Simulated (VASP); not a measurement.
# HBr (Cmc2_1) in VASP: notebook, part 2 of 2

VASP 6.6.1.

## Step 3: Single point, PBEsol (strain +0.050 along x and y, +0.050 along z)

Contents of INCAR:

```
PREC = Accurate
ENCUT = 500
EDIFF = 1E-6
ISMEAR = 0
SIGMA = 0.05
LREAL = F
LASPH = T
NELM = 120
ALGO = Normal
ISIF = 2
LWAVE = F
LCHARG = F
GGA = PS
NBANDS = 16
GGA_COMPAT = F
```

Contents of KPOINTS:

```
Automatic mesh
0
Gamma
  6 6 4
```

Contents of POSCAR:

```
HBr
1.0
    3.2130000000     -2.8560000000      0.0000000000
    3.2130000000      2.8560000000      0.0000000000
    0.0000000000      0.0000000000      5.8947000000
H Br
2 2
Direct
    0.9250000000      0.0750000000      0.8210000000
    0.0750000000      0.9250000000      0.3210000000
    0.7500000000      0.2500000000      0.0000000000
    0.2500000000      0.7500000000      0.5000000000
```

Potentials or basis: VASP PAW PBE potentials, release 64 (H, Br).

Launch:

```console
$ cat potpaw_PBE.64/H/POTCAR potpaw_PBE.64/Br/POTCAR > POTCAR
$ mpirun -np 1 vasp_std > vasp.out
```

OUTCAR:

```text
PREC = Accurate
   ENCUT = 500
   EDIFF = 1E-6
   ISMEAR = 0
   LREAL = F
   LASPH = T
   NELM = 120
   ISIF = 2
   GGA = PS

 ion  position               nearest neighbor table
   1  0.925  0.075  0.821-   3 1.45
   2  0.075  0.925  0.321-   4 1.45
   3  0.750  0.250  0.000-   1 1.45
   4  0.250  0.750  0.500-   2 1.45

  LATTYP: Found a base centered orthorhombic cell.
 ALAT       =     5.7120000000
 B/A-ratio  =     1.1250000000
 C/A-ratio  =     1.0319852941

  Lattice vectors:

 A1 = (  -3.2130000000,  -2.8560000000,   0.0000000000)
 A2 = (   3.2130000000,  -2.8560000000,   0.0000000000)
 A3 = (   0.0000000000,   0.0000000000,   5.8947000000)

Analysis of symmetry for initial positions (statically):
=====================================================================
 Subroutine PRICEL returns:
 Original cell was already a primitive cell.

 Routine SETGRP: Setting up the symmetry group for a
 base centered orthorhombic supercell.

 Subroutine GETGRP returns: Found  4 space group operations
 (whereof  2 operations were pure point group operations)
 out of a pool of  8 trial point group operations.

The static configuration has the point symmetry C_1h.
 The point group associated with its full space group is C_2v.

Analysis of symmetry for dynamics (positions and initial velocities):
=====================================================================
 Subroutine PRICEL returns:
 Original cell was already a primitive cell.

 Routine SETGRP: Setting up the symmetry group for a
 base centered orthorhombic supercell.

 Subroutine GETGRP returns: Found  4 space group operations
 (whereof  2 operations were pure point group operations)
 out of a pool of  8 trial point group operations.

The dynamic configuration has the point symmetry C_1h.
 The point group associated with its full space group is C_2v.

 Subroutine INISYM returns: Found  4 space group operations
 (whereof  2 operations are pure point group operations),
 and found     1 'primitive' translations

----------------------------------------------------------------------------------------

                                     Primitive cell

  volume of cell :     108.1834

  direct lattice vectors                    reciprocal lattice vectors
     3.213000000 -2.856000000  0.000000000     0.155617803 -0.175070028  0.000000000
     3.213000000  2.856000000  0.000000000     0.155617803  0.175070028  0.000000000
     0.000000000  0.000000000  5.894700000     0.000000000  0.000000000  0.169643917

  length of vectors
     4.298849265  4.298849265  5.894700000     0.234235811  0.234235811  0.169643917

  position of ions in fractional coordinates (direct lattice)
     0.925000000  0.075000000  0.821000000
     0.075000000  0.925000000  0.321000000
     0.750000000  0.250000000  0.000000000
     0.250000000  0.750000000  0.500000000

  ion indices of the primitive-cell ions
   primitive index   ion index
[... 24 lines left out ...]
     0.000000000  0.000000000  0.000000000

 Subroutine IBZKPT returns following result:
 ===========================================

 Found     39 irreducible k-points:

 Following reciprocal coordinates:
            Coordinates               Weight
  0.000000  0.000000  0.000000      1.000000
  0.166667  0.000000  0.000000      4.000000
  0.333333 -0.000000  0.000000      4.000000
  0.500000 -0.000000  0.000000      2.000000
  0.166667  0.166667  0.000000      2.000000
  0.333333  0.166667  0.000000      4.000000
[... 16 lines left out ...]
  0.333333  0.333333  0.250000      4.000000
  0.500000  0.333333  0.250000      8.000000
 [... further k-points ...]
   k-points           NKPTS =     39   k-points in BZ     NKDIM =     39   number of bands    NBANDS=     16
   number of dos      NEDOS =    301   number of ions     NIONS =      4
   total plane-waves  NPLWV =  49152
   dimension x,y,z NGX =    32 NGY =   32 NGZ =   48
   dimension x,y,z NGXF=    64 NGYF=   64 NGZF=   96
   ions per type =               2   2
   NGX,Y,Z   is equivalent  to a cutoff of  12.38, 12.38, 13.54 a.u.
   NGXF,Y,Z  is equivalent  to a cutoff of  24.75, 24.75, 27.07 a.u.
 SYSTEM =  unknown system
   PREC   = accura    normal or accurate (medium, high low for compatibility)
   ISTART =      0    job   : 0-new  1-cont  2-samecut
   ICHARG =      2    charge: 1-file 2-atom 10-const
   ISPIN  =      1    spin polarized calculation?
   LNONCOLLINEAR =      F non collinear calculations
   LSORBIT =      F    spin-orbit coupling
   LASPH  =      T    aspherical Exc in radial PAW
   ENCUT  =  500.0 eV  36.75 Ry    6.06 a.u.   7.84  7.84 10.75*2*pi/ulx,y,z
   NELM   =    120;   NELMIN=  2; NELMDL= -5     # of ELM steps
   EDIFF  = 0.1E-05   stopping-criterion for ELM
   LREAL  =      F    real-space projection
   EDIFFG = 0.1E-04   stopping-criterion for IOM
   NSW    =      0    number of steps for IOM
   IBRION =     -1    ionic relax: 0-MD 1-quasi-New 2-CG
   NFREE  =      0    steps in history (QN), initial steepest desc. (CG)
   ISIF   =      2    stress and relaxation
   ISYM   =      2    0-nonsym 1-usesym 2-fastsym
   POTIM  = 0.5000    time-step for ionic-motion
   TEBEG  =    0.0;   TEEND  =   0.0 temperature during run
   PSTRESS=    0.0 pullay stress
   NELECT =      16.0000    total number of electrons
   NUPDOWN=      -1.0000    fix difference up-down
   EMIN   =  10.00;   EMAX   =-10.00  energy-range for DOS
   EFERMI =   0.00;   METHOD = LEGACY
   ISMEAR =     0;   SIGMA  =   0.05  broadening in eV -4-tet -1-fermi 0-gaus
   EFERMI_NEDOS =   21; number of points for ismear=-14 and -15
   IALGO  =     38    algorithm
   IMIX   =      4    mixing-type and parameters
     AMIX     =   0.40;   BMIX     =  1.00
     AMIX_MAG =   1.60;   BMIX_MAG =  1.00
  volume/ion in A,a.u.               =      27.05       182.51
  Fermi-wavevector in a.u.,A,eV,Ry     =   0.865754  1.636038 10.197980  0.749530
  Thomas-Fermi vector in A             =   1.984044
   LORBIT       =      0    0 simple, 1 ext, 2 COOP (PROOUT), +10 PAW based schemes
   GGA     = PS    functional components
   LHFCALC =     F    Hartree Fock is set to
   AEXX    =    0.0000 exact exchange contribution
   IVDW    =     0    specifies the selected vdW correction
   LEPSILON=     F    determine dielectric tensor
   LRPA    =     F    only Hartree local field effects (RPA)
 non-spin polarized calculation
 Gauss-broadening in eV      SIGMA  =   0.05
  energy-cutoff  :      500.00
  volume of cell :      108.18
 maximum number of plane-waves:      2776
   NGX = 15   NGY = 15   NGZ = 21

 number of electron      15.9999994 magnetization

 Free energy of the ion-electron system (eV)
  ---------------------------------------------------
  ext. energy  EPLUGINS =         0.00000000
  ---------------------------------------------------
  free energy    TOTEN  =       -11.16820182 eV

  energy without entropy =      -11.16820182  energy(sigma->0) =      -11.16820182

 E-fermi :  -2.6221     XC(G=0):  -6.6802

 val. band max:       -2.8534985142   @ k =   0.0000   0.0000   0.0000
 cond. band min:       1.5438242605   @ k =   0.0000   0.0000   0.0000
 fundamental gap:      4.3973227747
 Fermi energy:        -2.6220510916

 k-point     1 :       0.0000    0.0000    0.0000
  band No.  band energies     occupation
      1     -16.6849      2.00000
      2     -16.3222      2.00000
      3      -7.2413      2.00000
      4      -6.6541      2.00000
      5      -3.3988      2.00000
      6      -3.2345      2.00000
[... 433 lines left out ...]
      3      -7.0663      2.00000
      4      -6.9478      2.00000
      5      -4.0948      2.00000
      6      -3.7127      2.00000
[... 8 lines left out ...]
     15       8.7579      0.00000
     16       9.2704      0.00000

 [... further k-points ...]

------------------------ aborting loop because EDIFF is reached ----------------------------------------

  FORCE on cell =-STRESS in cart. coord.  units (eV):
  Direction    XX          YY          ZZ          XY          YZ          ZX
  --------------------------------------------------------------------------------------
  -------------------------------------------------------------------------------------
  Total       -0.0959128     -0.6136142     -0.6880313      0.0000000      0.0000000      0.0000000
  in kB       -1.4204513     -9.0875191    -10.1896233      0.0000000      0.0000000      0.0000000
  external PRESSURE =      -6.8991979 kB  Pullay stress =       0.0000000 kB

 VOLUME and BASIS-vectors are now :
 -----------------------------------------------------------------------------
  energy-cutoff  :      500.00
  volume of cell :      108.18
      direct lattice vectors                 reciprocal lattice vectors
     3.213000000 -2.856000000  0.000000000     0.155617803 -0.175070028  0.000000000
     3.213000000  2.856000000  0.000000000     0.155617803  0.175070028  0.000000000
     0.000000000  0.000000000  5.894700000     0.000000000  0.000000000  0.169643917

 POSITION                                       TOTAL-FORCE (eV/Angst)
 -----------------------------------------------------------------------------------
      3.21300     -2.42760      4.83955         0.000000     -0.031217     -0.017078
      3.21300      2.42760      1.89220         0.000000      0.031217     -0.017078
      3.21300     -1.42800      0.00000         0.000000     -0.135081      0.017078
      3.21300      1.42800      2.94735         0.000000      0.135081      0.017078
 -----------------------------------------------------------------------------------
    total drift:                               -0.000000     -0.000000      0.000289

  FREE ENERGIE OF THE ION-ELECTRON SYSTEM (eV)
  ---------------------------------------------------
  free  energy   TOTEN  =       -11.1682018242 eV

  energy  without entropy=      -11.1682018242  energy(sigma->0) =      -11.16820182
```

stdout:

```text
POSCAR found type information on POSCAR H Br
 POSCAR found :  2 types and       4 ions
 scaLAPACK will be used
 -----------------------------------------------------------------------------
|                                                                             |
|                                                                             |
|     You enforced a specific xc type in the INCAR file but a different       |
|     I HOPE YOU KNOW WHAT YOU ARE DOING!                                     |
|                                                                             |
 -----------------------------------------------------------------------------

 LDA part: xc-table for (Slater+PW92), standard interpolation
 POSCAR, INCAR and KPOINTS ok, starting setup
 FFT: planning ... GRIDC
 FFT: planning ... GRID_SOFT
 FFT: planning ... GRID
 WAVECAR not read
 entering main loop
```

Run time: 38 s. Hardware: 1 thread of Intel Xeon 8481C, shared host; peak memory 0.23 GiB.

Results:

```
Free energy            : -11.1682 eV
Pressure               : -0.7 GPa
Largest force          : 0.136 eV/Å
Band gap on the k mesh : 4.40 eV
```

Forces in eV/Å, atoms in the order of the input:
```
H    0.000 -0.031 -0.017
H    0.000  0.031 -0.017
Br   0.000 -0.135  0.017
Br   0.000  0.135  0.017
```

Levels at points of the mesh, in eV from the valence-band top:
```
           k point  band 5  band 6  band 7  band 8  band 9  band 10  band 11  band 12
(0.00, 0.00, 0.00)   -0.55   -0.38   -0.38    0.00    4.40     6.02     7.03     8.25
(0.50, 0.00, 0.00)   -1.12   -0.99   -0.37   -0.33    6.26     6.28     8.32     8.50
(0.50, 0.50, 0.00)   -1.45   -0.85   -0.62   -0.47    5.24     5.29     7.02     8.06
(0.00, 0.00, 0.50)   -0.70   -0.70   -0.19   -0.19    6.22     6.22     7.68     7.68
(0.50, 0.00, 0.50)   -0.89   -0.89   -0.25   -0.25    5.52     5.52     8.47     8.47
(0.50, 0.50, 0.50)   -1.00   -1.00   -0.89   -0.89    6.12     6.12     8.45     8.45
```

Caveat: the cell differs from its parent crystal (strain +0.050 along x and y, +0.050 along z); this functional lacks dispersion, which holds the molecules together, so the pressure and a relaxed volume are unreliable; the PAW data sets were made with another functional, which shifts forces and pressure a little. A k mesh can miss the band edges.

## Step 4: Single point, PBEsol (strain -0.050 along x and y, -0.025 along z)

Contents of INCAR:

```
  ALGO = Normal
  EDIFF = 1E-6
  ENCUT = 500
  GGA = PS
  GGA_COMPAT = False
  ISIF = 2
  ISMEAR = 0
  LASPH = True
  LCHARG = True
  LELF = True
  LREAL = False
  LVHAR = True
  LWAVE = False
  NBANDS = 16
  NELM = 120
  PREC = Accurate
  SIGMA = 0.05
```

Contents of KPOINTS:

```
k-points
0
Gamma
  6 6 4
```

Contents of POSCAR:

```
HBr
1.0
    2.9070000000     -2.5840000000      0.0000000000
    2.9070000000      2.5840000000      0.0000000000
    0.0000000000      0.0000000000      5.4736500000
H Br
2 2
Direct
    0.9250000000      0.0750000000      0.8210000000
    0.0750000000      0.9250000000      0.3210000000
    0.7500000000      0.2500000000      0.0000000000
    0.2500000000      0.7500000000      0.5000000000
```

Launch:

```console
$ cat potpaw_PBE.64/H/POTCAR potpaw_PBE.64/Br/POTCAR > POTCAR
$ mpirun -np 1 vasp_std > vasp.out
```

It took 50 s on 1 thread of Intel Xeon 8481C, shared host; peak memory 0.2 GiB.

Results (log left out):

| Property | Result |
| --- | --- |
| Free energy | -10.7960 eV |
| Pressure | 6.9 GPa |
| Largest force | 3.601 eV/Å |
| Band gap on the k mesh | 4.78 eV |

Forces in eV/Å, atoms in the order of the input:
```
H    0.000 -2.426 -2.603
H    0.000  2.426 -2.603
Br   0.000  2.488  2.603
Br   0.000 -2.488  2.603
```

Stress tensor (GPa, compression positive):
```
 0.91  0.00  0.00
 0.00  9.40  0.00
 0.00  0.00 10.54
```

Levels at points of the mesh, in eV from the valence-band top:
```
           k point  band 5  band 6  band 7  band 8  band 9  band 10  band 11  band 12
(0.00, 0.00, 0.00)   -0.78   -0.65   -0.56    0.00    4.78     6.16     6.81     7.84
(0.50, 0.00, 0.00)   -1.96   -1.70   -0.62   -0.51    7.24     7.43     8.51     8.71
(0.50, 0.50, 0.00)   -2.48   -1.34   -1.04   -0.92    5.26     5.39     6.39     7.45
(0.00, 0.00, 0.50)   -1.11   -1.11   -0.33   -0.33    7.17     7.17     8.00     8.00
(0.50, 0.00, 0.50)   -1.43   -1.43   -0.39   -0.39    5.83     5.83     8.51     8.51
(0.50, 0.50, 0.50)   -1.81   -1.81   -1.49   -1.49    6.81     6.81     8.29     8.29
```

Caveat: the cell differs from its parent crystal (strain -0.050 along x and y, -0.025 along z); the stress differs along the axes, from 1 to 11 GPa; this functional lacks dispersion, which holds the molecules together, so the pressure and a relaxed volume are unreliable; the PAW data sets were made with another functional, which shifts forces and pressure a little. A k mesh can miss the band edges.

## Step 5: Single point, PBEsol (strain +0.025 along x and y, -0.050 along z)

Contents of INCAR:

```
SYSTEM = HBr
PREC     = Accurate       ! precision mode
ENCUT    = 500            ! plane-wave cutoff, eV
EDIFF    = 1E-6           ! SCF threshold, eV
ISMEAR   = 0              ! smearing method
SIGMA    = 0.05           ! smearing width, eV
LREAL    = .False.        ! projectors in reciprocal space
LASPH    = .True.         ! aspherical terms in the spheres
NELM     = 120            ! most SCF steps
ALGO     = Normal         ! electronic algorithm
ISIF     = 2              ! what is computed and relaxed
LWAVE    = .False.        ! write WAVECAR
LCHARG   = .False.        ! write CHGCAR
GGA      = PS             ! functional
NBANDS   = 16             ! bands
GGA_COMPAT= .False.
```

Contents of KPOINTS:

```
Automatic mesh
0
Gamma
  6 6 4
  0 0 0
```

Contents of POSCAR:

```
HBr
1.0
    3.1365000000     -2.7880000000      0.0000000000
    3.1365000000      2.7880000000      0.0000000000
    0.0000000000      0.0000000000      5.3333000000
H Br
2 2
Direct
    0.9250000000      0.0750000000      0.8210000000
    0.0750000000      0.9250000000      0.3210000000
    0.7500000000      0.2500000000      0.0000000000
    0.2500000000      0.7500000000      0.5000000000
```

Launch:

```console
$ cat potpaw_PBE.64/H/POTCAR potpaw_PBE.64/Br/POTCAR > POTCAR
$ mpirun -np 1 vasp_std > vasp.out
```

Run time: 78 s. Hardware: 1 thread of Intel Xeon 8481C, shared host; peak memory 0.21 GiB.

It converged, with:

```yaml
Free_energy: -11.0126 eV
Pressure: 3.7 GPa
Largest_force: 2.433 eV/Å
Band_gap_on_the_k_mesh: 4.77 eV
```

Forces in eV/Å, atoms in the order of the input:
```
H    0.000 -1.739 -1.701
H    0.000  1.739 -1.701
Br   0.000  1.704  1.701
Br   0.000 -1.704  1.701
```

Stress tensor (GPa, compression positive):
```
0.11 0.00 0.00
0.00 5.48 0.00
0.00 0.00 5.54
```

Levels at points of the mesh, in eV from the valence-band top:
| k point | band 5 | band 6 | band 7 | band 8 | band 9 | band 10 | band 11 | band 12 |
| --- | --- | --- | --- | --- | --- | --- | --- | --- |
| (0.00, 0.00, 0.00) | -0.64 | -0.60 | -0.43 | 0.00 | 4.77 | 6.31 | 6.86 | 7.86 |
| (0.50, 0.00, 0.00) | -1.38 | -1.19 | -0.53 | -0.48 | 6.95 | 7.28 | 8.61 | 8.63 |
| (0.50, 0.50, 0.00) | -1.91 | -1.00 | -0.69 | -0.44 | 5.50 | 5.62 | 6.79 | 8.14 |
| (0.00, 0.00, 0.50) | -0.94 | -0.94 | -0.30 | -0.30 | 7.11 | 7.11 | 8.03 | 8.03 |
| (0.50, 0.00, 0.50) | -1.05 | -1.05 | -0.30 | -0.30 | 5.97 | 5.97 | 8.41 | 8.41 |
| (0.50, 0.50, 0.50) | -1.26 | -1.26 | -1.14 | -1.14 | 6.94 | 6.94 | 8.73 | 8.73 |

Caveat: the cell differs from its parent crystal (strain +0.025 along x and y, -0.050 along z); the stress differs along the axes, from 0 to 6 GPa; this functional lacks dispersion, which holds the molecules together, so the pressure and a relaxed volume are unreliable; the PAW data sets were made with another functional, which shifts forces and pressure a little.

## Step 6: Summary

| cell | gap on the mesh (eV) | pressure (GPa) | largest force (eV/Å) |
| --- | --- | --- | --- |
| a = 4.094, b = 4.094, c = 5.895 Å, angles 90.0, 90.0, 83.3°, 4 atoms | 4.42 | 0.7 | 0.80 |
| a = 4.299, b = 4.299, c = 5.895 Å, angles 90.0, 90.0, 83.3°, 4 atoms | 4.40 | -0.7 | 0.14 |
| a = 3.889, b = 3.889, c = 5.474 Å, angles 90.0, 90.0, 83.3°, 4 atoms | 4.78 | 6.9 | 3.60 |
| a = 4.196, b = 4.196, c = 5.333 Å, angles 90.0, 90.0, 83.3°, 4 atoms | 4.77 | 3.7 | 2.43 |

Alike in all rows: task single point; level PBEsol; potentials or basis VASP PAW PBE potentials, release 64 (H, Br); no spin polarisation; k mesh 6 × 6 × 4; cutoff (eV) 500; smearing gaussian 0.05 eV.

Caveats: this functional lacks dispersion, which holds the molecules together, so the pressure and a relaxed volume are unreliable; the PAW data sets were made with another functional, which shifts forces and pressure a little; the stress differs along the axes, from 1 to 11 GPa (at least some runs); the stress differs along the axes, from 0 to 6 GPa (at least some runs).

Total energies depend on the potentials used, so only differences within one code and one set of settings carry meaning.
